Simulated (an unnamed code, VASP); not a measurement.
## Zr: VASP beside the unnamed code

```xyz
2
Lattice="0.0000 3.0271 3.0271 3.0271 0.0000 3.0271 3.0271 3.0271 0.0000" Properties=species:S:1:pos:R:3 pbc="T T T"
Zr    0.7568    0.7568    0.7568
Zr    5.2974    5.2974    5.2974
```

Alike in both runs: task single point; functional LDA; k mesh 10 × 10 × 10; occupations fermi-dirac, width 0.1 eV; no spin polarisation.

|  | VASP | unnamed code |
| --- | --- | --- |
| version | VASP 6.6.1 | unnamed code |
| potentials or method | VASP PAW LDA potentials, release 64 (Zr_sv), cutoff 520 eV | plane waves (420 eV) with PAW, scalar-relativistic |
| valence electrons in the cell | 24 | 24 |

The unnamed code gave:

- pressure (GPa): 0.0

Problem. What did VASP give for the same quantities?

Solution. Pressure (GPa): 0.1.

LDA's correlation is that of Perdew and Zunger in VASP and of Perdew and Wang (1992) in the unnamed code.
